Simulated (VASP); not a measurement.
# CaF2 (Fm-3m) in VASP: a series of runs, part 3 of 3

VASP 6.6.1. The steps go on from the part before.

## (5) Single point, PBEsol (13.31 Å³/atom)

This run uses another cell than the first one, of 13.31 Å³/atom.

Input file INCAR:

```
SYSTEM = CaF2
ALGO = Normal
EDIFF = 1E-6
ENCUT = 600
GGA = PS
GGA_COMPAT = .FALSE.
ISIF = 2
ISMEAR = -1
LASPH = .TRUE.
LCHARG = .TRUE.
LELF = .TRUE.
LREAL = .FALSE.
LVHAR = .TRUE.
LWAVE = .FALSE.
NBANDS = 19
NELM = 120
PREC = Accurate
SIGMA = 0.05
```

Input file KPOINTS:

```
k-points
0
G
  8 8 8
  0 0 0
```

Input file POSCAR:

```
CaF2
1.0
    0.0000000000      2.7126705887      2.7126705887
    2.7126705887      0.0000000000      2.7126705887
    2.7126705887      2.7126705887      0.0000000000
Ca F
1 2
Direct
    0.0000000000      0.0000000000      0.0000000000
    0.7500000000      0.7500000000      0.7500000000
    0.2500000000      0.2500000000      0.2500000000
```

Potentials or basis: VASP PAW PBE potentials, release 64 (Ca_sv, F).

Launch:

```sh
$ cat potpaw_PBE.64/Ca_sv/POTCAR potpaw_PBE.64/F/POTCAR > POTCAR
$ mpirun -np 1 vasp_std > vasp.out
```

OUTCAR:

```text
SYSTEM = CaF2
   EDIFF = 1E-6
   ENCUT = 600
   GGA = PS
   ISIF = 2
   ISMEAR = -1
   LASPH = .TRUE.
   LREAL = .FALSE.
   NELM = 120
   PREC = Accurate

 ion  position               nearest neighbor table
   1  0.000  0.000  0.000-   2 2.35   2 2.35   2 2.35   2 2.35   3 2.35   3 2.35   3 2.35   3 2.35

   2  0.750  0.750  0.750-   1 2.35   1 2.35   1 2.35   1 2.35
   3  0.250  0.250  0.250-   1 2.35   1 2.35   1 2.35   1 2.35

  LATTYP: Found a face centered cubic cell.
 ALAT       =     5.4253411774

  Lattice vectors:

 A1 = (   0.0000000000,   2.7126705887,   2.7126705887)
 A2 = (   2.7126705887,   0.0000000000,   2.7126705887)
 A3 = (   2.7126705887,   2.7126705887,   0.0000000000)

Analysis of symmetry for initial positions (statically):
=====================================================================
 Subroutine PRICEL returns:
 Original cell was already a primitive cell.

 Routine SETGRP: Setting up the symmetry group for a
 face centered cubic supercell.

 Subroutine GETGRP returns: Found 48 space group operations
 (whereof 48 operations were pure point group operations)
 out of a pool of 48 trial point group operations.

The static configuration has the point symmetry O_h .

Analysis of symmetry for dynamics (positions and initial velocities):
=====================================================================
 Subroutine PRICEL returns:
 Original cell was already a primitive cell.

 Routine SETGRP: Setting up the symmetry group for a
 face centered cubic supercell.

 Subroutine GETGRP returns: Found 48 space group operations
 (whereof 48 operations were pure point group operations)
 out of a pool of 48 trial point group operations.

The dynamic configuration has the point symmetry O_h .

 Subroutine INISYM returns: Found 48 space group operations
 (whereof 48 operations are pure point group operations),
 and found     1 'primitive' translations

----------------------------------------------------------------------------------------

                                     Primitive cell

  volume of cell :      39.9228

  direct lattice vectors                    reciprocal lattice vectors
     0.000000000  2.712670589  2.712670589    -0.184320205  0.184320205  0.184320205
     2.712670589  0.000000000  2.712670589     0.184320205 -0.184320205  0.184320205
     2.712670589  2.712670589  0.000000000     0.184320205  0.184320205 -0.184320205

  length of vectors
     3.836295537  3.836295537  3.836295537     0.319251961  0.319251961  0.319251961

  position of ions in fractional coordinates (direct lattice)
     0.000000000  0.000000000  0.000000000
     0.750000000  0.750000000  0.750000000
     0.250000000  0.250000000  0.250000000

  ion indices of the primitive-cell ions
   primitive index   ion index
                 1           1
                 2           2
                 3           3

----------------------------------------------------------------------------------------

 KPOINTS: k-points

Automatic generation of k-mesh.
 Grid dimensions read from file:
 generate k-points for:    8    8    8

 Generating k-lattice:

  Cartesian coordinates                     Fractional coordinates (reciprocal lattice)
    -0.023040026  0.023040026  0.023040026     0.125000000  0.000000000  0.000000000
     0.023040026 -0.023040026  0.023040026     0.000000000  0.125000000  0.000000000
     0.023040026  0.023040026 -0.023040026     0.000000000  0.000000000  0.125000000

  Length of vectors
     0.039906495  0.039906495  0.039906495

  Shift w.r.t. Gamma in fractional coordinates (k-lattice)
     0.000000000  0.000000000  0.000000000

 Subroutine IBZKPT returns following result:
 ===========================================

 Found     29 irreducible k-points:

 Following reciprocal coordinates:
            Coordinates               Weight
  0.000000  0.000000  0.000000      1.000000
  0.125000  0.000000  0.000000      8.000000
  0.250000  0.000000  0.000000      8.000000
  0.375000  0.000000  0.000000      8.000000
  0.500000  0.000000  0.000000      4.000000
  0.125000  0.125000  0.000000      6.000000
[... 16 lines left out ...]
  0.500000  0.250000  0.125000     48.000000
 -0.375000  0.250000  0.125000     24.000000
 [... further k-points ...]
   k-points           NKPTS =     29   k-points in BZ     NKDIM =     29   number of bands    NBANDS=     19
   number of dos      NEDOS =    301   number of ions     NIONS =      3
   total plane-waves  NPLWV =  32768
   dimension x,y,z NGX =    32 NGY =   32 NGZ =   32
   dimension x,y,z NGXF=    64 NGYF=   64 NGZF=   64
   ions per type =               1   2
   NGX,Y,Z   is equivalent  to a cutoff of  13.87, 13.87, 13.87 a.u.
   NGXF,Y,Z  is equivalent  to a cutoff of  27.73, 27.73, 27.73 a.u.
 SYSTEM =  CaF2
   PREC   = accura    normal or accurate (medium, high low for compatibility)
   ISTART =      0    job   : 0-new  1-cont  2-samecut
   ICHARG =      2    charge: 1-file 2-atom 10-const
   ISPIN  =      1    spin polarized calculation?
   LNONCOLLINEAR =      F non collinear calculations
   LSORBIT =      F    spin-orbit coupling
   LASPH  =      T    aspherical Exc in radial PAW
   ENCUT  =  600.0 eV  44.10 Ry    6.64 a.u.   7.66  7.66  7.66*2*pi/ulx,y,z
   NELM   =    120;   NELMIN=  2; NELMDL= -5     # of ELM steps
   EDIFF  = 0.1E-05   stopping-criterion for ELM
   LREAL  =      F    real-space projection
   EDIFFG = 0.1E-04   stopping-criterion for IOM
   NSW    =      0    number of steps for IOM
   IBRION =     -1    ionic relax: 0-MD 1-quasi-New 2-CG
   NFREE  =      0    steps in history (QN), initial steepest desc. (CG)
   ISIF   =      2    stress and relaxation
   ISYM   =      2    0-nonsym 1-usesym 2-fastsym
   POTIM  = 0.5000    time-step for ionic-motion
   TEBEG  =    0.0;   TEEND  =   0.0 temperature during run
   PSTRESS=    0.0 pullay stress
   NELECT =      24.0000    total number of electrons
   NUPDOWN=      -1.0000    fix difference up-down
   EMIN   =  10.00;   EMAX   =-10.00  energy-range for DOS
   EFERMI =   0.00;   METHOD = LEGACY
   ISMEAR =    -1;   SIGMA  =   0.05  broadening in eV -4-tet -1-fermi 0-gaus
   EFERMI_NEDOS =   21; number of points for ismear=-14 and -15
   IALGO  =     38    algorithm
   IMIX   =      4    mixing-type and parameters
     AMIX     =   0.40;   BMIX     =  1.00
     AMIX_MAG =   1.60;   BMIX_MAG =  1.00
  volume/ion in A,a.u.               =      13.31        89.80
  Fermi-wavevector in a.u.,A,eV,Ry     =   1.381672  2.610981 25.973748  1.909017
  Thomas-Fermi vector in A             =   2.506434
   LORBIT       =      0    0 simple, 1 ext, 2 COOP (PROOUT), +10 PAW based schemes
   GGA     = PS    functional components
   LHFCALC =     F    Hartree Fock is set to
   AEXX    =    0.0000 exact exchange contribution
   IVDW    =     0    specifies the selected vdW correction
   LEPSILON=     F    determine dielectric tensor
   LRPA    =     F    only Hartree local field effects (RPA)
 non-spin polarized calculation
  energy-cutoff  :      600.00
  volume of cell :       39.92
 maximum number of plane-waves:      1363
   NGX = 15   NGY = 15   NGZ = 15

 number of electron      23.9999987 magnetization

 Free energy of the ion-electron system (eV)
  ---------------------------------------------------
  ext. energy  EPLUGINS =         0.00000000
  ---------------------------------------------------
  free energy    TOTEN  =       -17.90471705 eV

  energy without entropy =      -17.90471705  energy(sigma->0) =      -17.90471705

 E-fermi :   0.0501     XC(G=0): -10.0023

 val. band max:       -0.9773402305   @ k =   0.5000   0.5000   0.0000
 cond. band min:       6.2328984309   @ k =   0.0000   0.0000   0.0000
 fundamental gap:      7.2102386614
 Fermi energy:         0.0501241284

 k-point     1 :       0.0000    0.0000    0.0000
  band No.  band energies     occupation
      1     -36.6913      2.00000
      2     -20.8506      2.00000
      3     -20.0290      2.00000
      4     -17.7159      2.00000
      5     -17.7159      2.00000
      6     -17.7159      2.00000
[... 11 lines left out ...]
     18      10.4076      0.00000
     19      15.9425      0.00000
[... 485 lines left out ...]
 k-point    24 :      -0.3750    0.2500    0.1250
  band No.  band energies     occupation
      1     -36.6456      2.00000
      2     -20.9135      2.00000
      3     -20.6715      2.00000
      4     -17.7920      2.00000
      5     -17.5507      2.00000
      6     -17.2809      2.00000
[... 11 lines left out ...]
     18      11.5606      0.00000
     19      13.3144      0.00000

 [... further k-points ...]

------------------------ aborting loop because EDIFF is reached ----------------------------------------

  FORCE on cell =-STRESS in cart. coord.  units (eV):
  Direction    XX          YY          ZZ          XY          YZ          ZX
  --------------------------------------------------------------------------------------
  -------------------------------------------------------------------------------------
  Total        0.0106033      0.0106033      0.0106033     -0.0000000      0.0000000      0.0000000
  in kB        0.4255311      0.4255311      0.4255311     -0.0000000      0.0000000      0.0000000
  external PRESSURE =       0.4255311 kB  Pullay stress =       0.0000000 kB

 VOLUME and BASIS-vectors are now :
 -----------------------------------------------------------------------------
  energy-cutoff  :      600.00
  volume of cell :       39.92
      direct lattice vectors                 reciprocal lattice vectors
     0.000000000  2.712670589  2.712670589    -0.184320205  0.184320205  0.184320205
     2.712670589  0.000000000  2.712670589     0.184320205 -0.184320205  0.184320205
     2.712670589  2.712670589  0.000000000     0.184320205  0.184320205 -0.184320205

 POSITION                                       TOTAL-FORCE (eV/Angst)
 -----------------------------------------------------------------------------------
      0.00000      0.00000      0.00000        -0.000000     -0.000000     -0.000000
      4.06901      4.06901      4.06901         0.000000      0.000000      0.000000
      1.35634      1.35634      1.35634        -0.000000     -0.000000     -0.000000
 -----------------------------------------------------------------------------------
    total drift:                                0.000000     -0.000000      0.000000

  FREE ENERGIE OF THE ION-ELECTRON SYSTEM (eV)
  ---------------------------------------------------
  free  energy   TOTEN  =       -17.9047170498 eV

  energy  without entropy=      -17.9047170497  energy(sigma->0) =      -17.90471705
```

OSZICAR:

```text
N       E                     dE             d eps       ncg     rms          rms(c)
DAV:   1     0.230096123917E+03    0.23010E+03   -0.14517E+04  1102   0.143E+03
DAV:   2    -0.727127853741E+01   -0.23737E+03   -0.22927E+03  1342   0.370E+02
DAV:   3    -0.186142044333E+02   -0.11343E+02   -0.11291E+02  1246   0.850E+01
DAV:   4    -0.189824375812E+02   -0.36823E+00   -0.36743E+00  1677   0.123E+01
DAV:   5    -0.189854968439E+02   -0.30593E-02   -0.30589E-02  1263   0.125E+00    0.736E+00
DAV:   6    -0.179062377203E+02    0.10793E+01   -0.43616E+00  1186   0.147E+01    0.299E+00
DAV:   7    -0.178924710985E+02    0.13767E-01   -0.11366E-01  1281   0.330E+00    0.168E+00
DAV:   8    -0.179019487423E+02   -0.94776E-02   -0.35171E-02  1256   0.207E+00    0.222E-01
DAV:   9    -0.179039443695E+02   -0.19956E-02   -0.76938E-03  1322   0.638E-01    0.135E-01
DAV:  10    -0.179047054032E+02   -0.76103E-03   -0.17878E-03  1146   0.350E-01    0.208E-02
DAV:  11    -0.179047127699E+02   -0.73667E-05   -0.60452E-05  1286   0.719E-02    0.755E-03
DAV:  12    -0.179047171944E+02   -0.44245E-05   -0.94600E-06  1274   0.284E-02    0.315E-03
DAV:  13    -0.179047170498E+02    0.14456E-06   -0.21411E-06  1218   0.113E-02
   1 F= -.17904717E+02 E0= -.17904717E+02  d E =-.837229E-10
```

It took 39 s on 1 thread of Intel Xeon 8259CL, shared host; peak memory 0.19 GiB.

Results:

```yaml
Free_energy: -17.9047 eV
Pressure: 0.0 GPa
Band_gap_on_the_k_mesh: 7.21 eV (least direct gap 7.47 eV)
```

Caveat: the PAW data sets were made with another functional, which shifts forces and pressure a little. A k mesh can miss the band edges.

## (6) Single point, LDA (13.85 Å³/atom)

This run uses another cell than the first one, of 13.85 Å³/atom.

Input file INCAR:

```
SYSTEM = CaF2
PREC     = Accurate       ! precision mode
ENCUT    = 600            ! plane-wave cutoff, eV
EDIFF    = 1E-6           ! SCF threshold, eV
ISMEAR   = -1             ! smearing method
SIGMA    = 0.05           ! smearing width, eV
LREAL    = .False.        ! projectors in reciprocal space
LASPH    = .True.         ! aspherical terms in the spheres
NELM     = 120            ! most SCF steps
ALGO     = Normal         ! electronic algorithm
ISIF     = 2              ! what is computed and relaxed
LWAVE    = .False.        ! write WAVECAR
LCHARG   = .True.         ! write CHGCAR
LELF     = .True.         ! ELF
LVHAR    = .True.       
NBANDS   = 19             ! bands
GGA_COMPAT= .False.
```

Input file KPOINTS:

```
Automatic mesh
0
Gamma
  8 8 8
  0 0 0
```

Input file POSCAR:

```
CaF2
1.0
    0.0000000000      2.7490866198      2.7490866198
    2.7490866198      0.0000000000      2.7490866198
    2.7490866198      2.7490866198      0.0000000000
Ca F
1 2
Direct
    0.0000000000      0.0000000000      0.0000000000
    0.7500000000      0.7500000000      0.7500000000
    0.2500000000      0.2500000000      0.2500000000
```

Potentials or basis: VASP PAW LDA potentials, release 64 (Ca_sv, F).

Launch:

```sh
$ cat potpaw_LDA.64/Ca_sv/POTCAR potpaw_LDA.64/F/POTCAR > POTCAR
$ mpirun -np 1 vasp_std > vasp.out
```

Wall time 31 s (1 thread of Intel Xeon 8259CL, shared host); peak memory 0.17 GiB.

Results (log left out):

```
Free energy            : -18.9292 eV
Pressure               : -7.5 GPa
Band gap on the k mesh : 6.79 eV (least direct gap 7.05 eV)
```

Levels at points of the mesh, in eV from the valence-band top:
```
           k point  band 9  band 10  band 11  band 12  band 13  band 14  band 15  band 16
(0.00, 0.00, 0.00)   -2.11    -0.26    -0.26    -0.26     6.79     8.96     8.96    11.04
(0.50, 0.00, 0.00)   -1.31    -1.25    -0.84    -0.84     9.17     9.17     9.52    10.21
(0.50, 0.50, 0.00)   -1.65    -0.36    -0.36     0.00     7.81     9.31     9.91    10.70
```

Caveat: the cell stands under tension. A k mesh can miss the band edges.

## (7) The runs side by side

| level | potentials or basis | cell | gap on the mesh (eV) | pressure (GPa) |
| --- | --- | --- | --- | --- |
| PBEsol | VASP PAW PBE potentials, release 64 (Ca_sv, F) | a = 3.783 Å, angles 60.0°, 3 atoms | 7.46 | 4.1 |
| PBEsol | VASP PAW PBE potentials, release 64 (Ca_sv, F) | a = 3.810 Å, angles 60.0°, 3 atoms | 7.33 | 2.0 |
| LDA | VASP PAW LDA potentials, release 64 (Ca_sv, F) | a = 3.836 Å, angles 60.0°, 3 atoms | 7.02 | -4.6 |
| PBEsol | VASP PAW PBE potentials, release 64 (Ca_sv, F) | a = 3.836 Å, angles 60.0°, 3 atoms | 7.21 | 0.0 |
| LDA | VASP PAW LDA potentials, release 64 (Ca_sv, F) | a = 3.888 Å, angles 60.0°, 3 atoms | 6.79 | -7.5 |

Alike in all rows: task single point; no spin polarisation; k mesh 8 × 8 × 8; cutoff (eV) 600; smearing fermi-dirac 0.05 eV.

Caveats: the PAW data sets were made with another functional, which shifts forces and pressure a little (at least some runs); the cell stands under tension (at least some runs); the cell stands under pressure (at least some runs).

Absolute energies hang on the potentials; compare differences alone.
